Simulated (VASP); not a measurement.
# BeC3 (Pm-3m) in VASP: further runs

The runs below take BeC3 through single point, with PBE.

All numbers are computed with VASP 6.6.1; they aren't measurements. Logs are shortened: lines on timing, memory, paths and dates and some standing lists are left out, and cuts for length are marked.

## 1. The cell of the first run

Symmetry: Pm-3m, No. 221, cubic system. Conventional cell: a = 3.094 Å, b = 3.094 Å, c = 3.094 Å, α = 90.00°, β = 90.00°, γ = 90.00°. Be (site symmetry m-3m) has 12 C at 2.19 Å within 2.9 Å. C (site symmetry 4/mmm) has 4 Be at 2.19 Å and 8 C at 2.19 Å within 2.9 Å.

## 2. Single point, PBE, collinear spin

File INCAR:

```
  PREC = Accurate
  ENCUT = 600
  EDIFF = 1E-6
  ISMEAR = 0
  SIGMA = 0.1
  LREAL = False
  LASPH = True
  NELM = 200
  ALGO = Normal
  ISIF = 2
  LWAVE = False
  LCHARG = False
  ISPIN = 2
  MAGMOM = 0 1 1 1
  LORBIT = 11
  GGA = PE
  NBANDS = 19
  GGA_COMPAT = False
```

File KPOINTS:

```
regular mesh
0
Gamma
  6 6 6
```

File POSCAR:

```
BeC3
1.0
    3.0935540893      0.0000000000      0.0000000000
    0.0000000000      3.0935540893      0.0000000000
    0.0000000000      0.0000000000      3.0935540893
Be C
1 3
Direct
    0.0000000000      0.0000000000      0.0000000000
    0.0000000000      0.5000000000      0.5000000000
    0.5000000000      0.0000000000      0.5000000000
    0.5000000000      0.5000000000      0.0000000000
```

Potentials or basis: VASP PAW PBE potentials, release 64 (Be, C).

Command:

```bash
$ cat potpaw_PBE.64/Be/POTCAR potpaw_PBE.64/C/POTCAR > POTCAR
$ mpirun -np 1 vasp_std > vasp.out
```

OUTCAR:

```text
PREC = Accurate
   ENCUT = 600
   EDIFF = 1E-6
   ISMEAR = 0
   LREAL = False
   LASPH = True
   NELM = 200
   ISIF = 2
   ISPIN = 2
   LORBIT = 11
   GGA = PE

 ion  position               nearest neighbor table
   1  0.000  0.000  0.000-   2 2.19   3 2.19   4 2.19   2 2.19   3 2.19   2 2.19   4 2.19   2 2.19
                             3 2.19   4 2.19   3 2.19   4 2.19
   2  0.000  0.500  0.500-   1 2.19   1 2.19   1 2.19   1 2.19
   3  0.500  0.000  0.500-   1 2.19   1 2.19   1 2.19   1 2.19
   4  0.500  0.500  0.000-   1 2.19   1 2.19   1 2.19   1 2.19

  LATTYP: Found a simple cubic cell.
 ALAT       =     3.0935540893

  Lattice vectors:

 A1 = (   3.0935540893,   0.0000000000,   0.0000000000)
 A2 = (   0.0000000000,   3.0935540893,   0.0000000000)
 A3 = (   0.0000000000,   0.0000000000,   3.0935540893)

Analysis of symmetry for initial positions (statically):
=====================================================================
 Subroutine PRICEL returns:
 Original cell was already a primitive cell.

 Routine SETGRP: Setting up the symmetry group for a
 simple cubic supercell.

 Subroutine GETGRP returns: Found 48 space group operations
 (whereof 48 operations were pure point group operations)
 out of a pool of 48 trial point group operations.

The static configuration has the point symmetry O_h .

Analysis of symmetry for dynamics (positions and initial velocities):
=====================================================================
 Subroutine PRICEL returns:
 Original cell was already a primitive cell.

 Routine SETGRP: Setting up the symmetry group for a
 simple cubic supercell.

 Subroutine GETGRP returns: Found 48 space group operations
 (whereof 48 operations were pure point group operations)
 out of a pool of 48 trial point group operations.

The dynamic configuration has the point symmetry O_h .

Analysis of structural, dynamic, and magnetic symmetry:
=====================================================================
 Subroutine PRICEL returns:
 Original cell was already a primitive cell.

 Routine SETGRP: Setting up the symmetry group for a
 simple cubic supercell.

 Subroutine GETGRP returns: Found 48 space group operations
 (whereof 48 operations were pure point group operations)
 out of a pool of 48 trial point group operations.

The overall configuration has the point symmetry O_h .

 Subroutine INISYM returns: Found 48 space group operations
 (whereof 48 operations are pure point group operations),
 and found     1 'primitive' translations

----------------------------------------------------------------------------------------

                                     Primitive cell

  volume of cell :      29.6056

  direct lattice vectors                    reciprocal lattice vectors
     3.093554089  0.000000000  0.000000000     0.323252793  0.000000000  0.000000000
     0.000000000  3.093554089  0.000000000     0.000000000  0.323252793  0.000000000
     0.000000000  0.000000000  3.093554089     0.000000000  0.000000000  0.323252793

  length of vectors
     3.093554089  3.093554089  3.093554089     0.323252793  0.323252793  0.323252793

  position of ions in fractional coordinates (direct lattice)
     0.000000000  0.000000000  0.000000000
     0.000000000  0.500000000  0.500000000
     0.500000000  0.000000000  0.500000000
     0.500000000  0.500000000  0.000000000

  ion indices of the primitive-cell ions
   primitive index   ion index
                 1           1
                 2           2
                 3           3
                 4           4

----------------------------------------------------------------------------------------

 KPOINTS: regular mesh

Automatic generation of k-mesh.
 Grid dimensions read from file:
 generate k-points for:    6    6    6

 Generating k-lattice:

  Cartesian coordinates                     Fractional coordinates (reciprocal lattice)
     0.053875466  0.000000000  0.000000000     0.166666667  0.000000000  0.000000000
     0.000000000  0.053875466  0.000000000     0.000000000  0.166666667  0.000000000
     0.000000000  0.000000000  0.053875466     0.000000000  0.000000000  0.166666667

  Length of vectors
     0.053875466  0.053875466  0.053875466

  Shift w.r.t. Gamma in fractional coordinates (k-lattice)
     0.000000000  0.000000000  0.000000000

 Subroutine IBZKPT returns following result:
 ===========================================

 Found     20 irreducible k-points:

 Following reciprocal coordinates:
            Coordinates               Weight
  0.000000  0.000000  0.000000      1.000000
  0.166667  0.000000  0.000000      6.000000
  0.333333  0.000000  0.000000      6.000000
  0.500000  0.000000  0.000000      3.000000
  0.166667  0.166667  0.000000     12.000000
  0.333333  0.166667  0.000000     24.000000
[... 12 lines left out ...]
  0.500000  0.500000  0.333333      6.000000
  0.500000  0.500000  0.500000      1.000000
   k-points           NKPTS =     20   k-points in BZ     NKDIM =     20   number of bands    NBANDS=     19
   number of dos      NEDOS =    301   number of ions     NIONS =      4
   total plane-waves  NPLWV =  21952
   dimension x,y,z NGX =    28 NGY =   28 NGZ =   28
   dimension x,y,z NGXF=    56 NGYF=   56 NGZF=   56
   ions per type =               1   3
   NGX,Y,Z   is equivalent  to a cutoff of  15.05, 15.05, 15.05 a.u.
   NGXF,Y,Z  is equivalent  to a cutoff of  30.09, 30.09, 30.09 a.u.
 SYSTEM =  unknown system
   PREC   = accura    normal or accurate (medium, high low for compatibility)
   ISTART =      0    job   : 0-new  1-cont  2-samecut
   ICHARG =      2    charge: 1-file 2-atom 10-const
   ISPIN  =      2    spin polarized calculation?
   LNONCOLLINEAR =      F non collinear calculations
   LSORBIT =      F    spin-orbit coupling
   LASPH  =      T    aspherical Exc in radial PAW
   ENCUT  =  600.0 eV  44.10 Ry    6.64 a.u.   6.18  6.18  6.18*2*pi/ulx,y,z
   NELM   =    200;   NELMIN=  2; NELMDL= -5     # of ELM steps
   EDIFF  = 0.1E-05   stopping-criterion for ELM
   LREAL  =      F    real-space projection
   EDIFFG = 0.1E-04   stopping-criterion for IOM
   NSW    =      0    number of steps for IOM
   IBRION =     -1    ionic relax: 0-MD 1-quasi-New 2-CG
   NFREE  =      0    steps in history (QN), initial steepest desc. (CG)
   ISIF   =      2    stress and relaxation
   ISYM   =      2    0-nonsym 1-usesym 2-fastsym
   POTIM  = 0.5000    time-step for ionic-motion
   TEBEG  =    0.0;   TEEND  =   0.0 temperature during run
   PSTRESS=    0.0 pullay stress
   NELECT =      14.0000    total number of electrons
   NUPDOWN=      -1.0000    fix difference up-down
   EMIN   =  10.00;   EMAX   =-10.00  energy-range for DOS
   EFERMI =   0.00;   METHOD = LEGACY
   ISMEAR =     0;   SIGMA  =   0.10  broadening in eV -4-tet -1-fermi 0-gaus
   EFERMI_NEDOS =   21; number of points for ismear=-14 and -15
   IALGO  =     38    algorithm
   IMIX   =      4    mixing-type and parameters
     AMIX     =   0.40;   BMIX     =  1.00
     AMIX_MAG =   1.60;   BMIX_MAG =  1.00
  volume/ion in A,a.u.               =       7.40        49.95
  Fermi-wavevector in a.u.,A,eV,Ry     =   1.275439  2.410231 22.133215  1.626745
  Thomas-Fermi vector in A             =   2.408151
   LORBIT       =     11    0 simple, 1 ext, 2 COOP (PROOUT), +10 PAW based schemes
   GGA     = PE    functional components
   LHFCALC =     F    Hartree Fock is set to
   AEXX    =    0.0000 exact exchange contribution
   IVDW    =     0    specifies the selected vdW correction
   LEPSILON=     F    determine dielectric tensor
   LRPA    =     F    only Hartree local field effects (RPA)
 spin polarized calculation
 Gauss-broadening in eV      SIGMA  =   0.10
  energy-cutoff  :      600.00
  volume of cell :       29.61
 maximum number of plane-waves:      1021
 NGX is ok and might be reduce to    28

 number of electron      14.0000000 magnetization      -0.0042922

 number of electron      14.0000000 magnetization       0.0005867

 Free energy of the ion-electron system (eV)
  ---------------------------------------------------
  ext. energy  EPLUGINS =         0.00000000
  ---------------------------------------------------
  free energy    TOTEN  =       -19.64423967 eV

  energy without entropy =      -19.63584752  energy(sigma->0) =      -19.64004360

 E-fermi :   7.7079     XC(G=0): -12.0938

 val. band max:        7.6943753029   @ k =   0.5000   0.1667   0.1667
 cond. band min:       7.7515568470   @ k =   0.3333   0.3333   0.0000
 fundamental gap:      0.0571815442
 Fermi energy:         7.7078601485

 spin component 1

 k-point     1 :       0.0000    0.0000    0.0000
  band No.  band energies     occupation
      1      -9.9378      1.00000
      2       1.6849      1.00000
      3       1.6849      1.00000
      4       1.6849      1.00000
      5       2.0942      1.00000
      6       2.0942      1.00000
[... 11 lines left out ...]
     18      22.0572      0.00000
     19      23.7808      0.00000

 k-point     2 :       0.1667    0.0000    0.0000
  band No.  band energies     occupation
      1      -9.5968      1.00000
      2      -1.2986      1.00000
      3       2.0465      1.00000
      4       2.0465      1.00000
      5       2.3130      1.00000
      6       4.7940      1.00000
[... 11 lines left out ...]
     18      23.3912      0.00000
     19      24.2126      0.00000

 k-point     3 :       0.3333    0.0000    0.0000
  band No.  band energies     occupation
      1      -8.6071      1.00000
      2      -4.1496      1.00000
      3       2.8635      1.00000
      4       3.0867      1.00000
      5       3.0867      1.00000
      6       6.8972      1.00000
[... 345 lines left out ...]
  band No.  band energies     occupation
      1      -3.0825      1.00000
      2      -2.8316      1.00000
      3      -2.8316      1.00000
      4      -0.2292      1.00000
      5       1.1683      1.00000
      6       1.6471      1.00000
[... 11 lines left out ...]
     18      31.9707      0.00000
     19      32.0653      0.00000

 k-point    20 :       0.5000    0.5000    0.5000
  band No.  band energies     occupation
      1      -1.7545      1.00000
      2      -1.7545      1.00000
      3      -1.7545      1.00000
      4      -0.7964      1.00000
      5      -0.0637      1.00000
      6      -0.0637      1.00000
[... 11 lines left out ...]
     18      32.1465      0.00000
     19      32.1465      0.00000
 Fermi energy:         7.7078601485

 spin component 2

 k-point     1 :       0.0000    0.0000    0.0000
  band No.  band energies     occupation
      1      -9.9375      1.00000
      2       1.6851      1.00000
      3       1.6851      1.00000
      4       1.6851      1.00000
      5       2.0947      1.00000
      6       2.0947      1.00000
[... 11 lines left out ...]
     18      22.0572      0.00000
     19      23.7806      0.00000

 k-point     2 :       0.1667    0.0000    0.0000
  band No.  band energies     occupation
      1      -9.5964      1.00000
      2      -1.2983      1.00000
      3       2.0467      1.00000
      4       2.0467      1.00000
      5       2.3135      1.00000
      6       4.7944      1.00000
[... 11 lines left out ...]
     18      23.3912      0.00000
     19      24.2125      0.00000

 k-point     3 :       0.3333    0.0000    0.0000
  band No.  band energies     occupation
      1      -8.6068      1.00000
      2      -4.1494      1.00000
      3       2.8641      1.00000
      4       3.0870      1.00000
      5       3.0870      1.00000
      6       6.8976      1.00000
[... 346 lines left out ...]
      1      -3.0820      1.00000
      2      -2.8313      1.00000
      3      -2.8313      1.00000
      4      -0.2290      1.00000
      5       1.1688      1.00000
      6       1.6474      1.00000
[... 11 lines left out ...]
     18      31.9885      0.00000
     19      32.0650      0.00000

 k-point    20 :       0.5000    0.5000    0.5000
  band No.  band energies     occupation
      1      -1.7541      1.00000
      2      -1.7541      1.00000
      3      -1.7541      1.00000
      4      -0.7958      1.00000
      5      -0.0635      1.00000
      6      -0.0635      1.00000
[... 11 lines left out ...]
     18      32.1466      0.00000
     19      32.1466      0.00000

------------------------ aborting loop because EDIFF is reached ----------------------------------------

  FORCE on cell =-STRESS in cart. coord.  units (eV):
  Direction    XX          YY          ZZ          XY          YZ          ZX
  --------------------------------------------------------------------------------------
  -------------------------------------------------------------------------------------
  Total       -2.8250180     -2.8250180     -2.8250180      0.0000000      0.0000000     -0.0000000
  in kB     -152.8828122   -152.8828122   -152.8828122      0.0000000      0.0000000     -0.0000000
  external PRESSURE =    -152.8828122 kB  Pullay stress =       0.0000000 kB

 VOLUME and BASIS-vectors are now :
 -----------------------------------------------------------------------------
  energy-cutoff  :      600.00
  volume of cell :       29.61
      direct lattice vectors                 reciprocal lattice vectors
     3.093554089  0.000000000  0.000000000     0.323252793  0.000000000  0.000000000
     0.000000000  3.093554089  0.000000000     0.000000000  0.323252793  0.000000000
     0.000000000  0.000000000  3.093554089     0.000000000  0.000000000  0.323252793

 POSITION                                       TOTAL-FORCE (eV/Angst)
 -----------------------------------------------------------------------------------
      0.00000      0.00000      0.00000         0.000000      0.000000      0.000000
      0.00000      1.54678      1.54678         0.000000      0.000000      0.000000
      1.54678      0.00000      1.54678         0.000000      0.000000      0.000000
      1.54678      1.54678      0.00000         0.000000      0.000000      0.000000
 -----------------------------------------------------------------------------------
    total drift:                                0.000000      0.000000      0.000000

  FREE ENERGIE OF THE ION-ELECTRON SYSTEM (eV)
  ---------------------------------------------------
  free  energy   TOTEN  =       -19.6442396720 eV

  energy  without entropy=      -19.6358475199  energy(sigma->0) =      -19.64004360

 total charge

# of ion       s       p       d       tot
------------------------------------------
    1        0.286   0.502   0.000   0.788
    2        0.988   1.140   0.000   2.128
    3        0.988   1.140   0.000   2.128
    4        0.988   1.140   0.000   2.128
--------------------------------------------------
tot          3.249   3.923   0.000   7.172

 magnetization (x)

# of ion       s       p       d       tot
------------------------------------------
    1       -0.000  -0.000   0.000  -0.000
    2        0.000   0.000   0.000   0.000
    3        0.000   0.000   0.000   0.000
    4        0.000   0.000   0.000   0.000
--------------------------------------------------
tot          0.000   0.000   0.000   0.000
```

Run time: 32 s. Hardware: 1 thread of Intel Xeon 8481C, shared host; peak memory 0.17 GiB.

What came out:

```yaml
Free_energy: -19.6442 eV
Pressure: -15.3 GPa
Band_gap_on_the_k_mesh: zero (filled and empty bands overlap)
Net_moment: 0.00 μB per cell
Valence_electrons_inside_the_program's_atomic_spheres: Be 0.79; C 2.13
```

Caveat: the cell stands under tension.

## 3. Single point, PBE

This run uses another cell than the first one, of 6.83 Å³/atom.

File INCAR:

```
PREC = Accurate ; ENCUT = 600
EDIFF = 1E-6 ; ISMEAR = 0
SIGMA = 0.1 ; LREAL = False
LASPH = True ; NELM = 120
ALGO = Normal ; ISIF = 2
LWAVE = False ; LCHARG = False
GGA = PE ; NBANDS = 15
GGA_COMPAT = False
```

File KPOINTS:

```
regular mesh
0
Gamma
  16 16 16
```

File POSCAR:

```
BeC3
1.0
    3.0125373901      0.0000000000      0.0000000000
    0.0000000000      3.0125373901      0.0000000000
    0.0000000000      0.0000000000      3.0125373901
Be C
1 3
Direct
    0.0000000000      0.0000000000      0.0000000000
    0.0000000000      0.5000000000      0.5000000000
    0.5000000000      0.0000000000      0.5000000000
    0.5000000000      0.5000000000      0.0000000000
```

Potentials or basis: VASP PAW PBE potentials, release 64 (Be, C).

Command:

```bash
$ cat potpaw_PBE.64/Be/POTCAR potpaw_PBE.64/C/POTCAR > POTCAR
$ mpirun -np 1 vasp_std > vasp.out
```

Run time: 41 s. Hardware: 1 thread of Intel Xeon 8481C, shared host; peak memory 0.19 GiB.

Results (log left out):

```yaml
Free_energy: -19.8246 eV
Pressure: 0.0 GPa
Band_gap_on_the_k_mesh: zero (bands 7 and 8 overlap by 3.19 eV)
```

Levels at points of the mesh, in eV from the Fermi level:
```
           k point  band 5  band 6  band 7  band 8  band 9  band 10
(0.00, 0.00, 0.00)   -5.63   -5.63    2.15    2.15    2.15     3.32
(0.50, 0.00, 0.00)   -4.05   -2.38   -2.38   -1.04    0.57     1.17
(0.50, 0.50, 0.00)   -0.81   -0.81   -0.69   -0.35    0.68     0.68
(0.50, 0.50, 0.50)   -8.62   -8.62   -8.62    0.70    6.58     6.58
```

The gap in the log of VASP goes by the Fermi energy; the results here count the filled bands.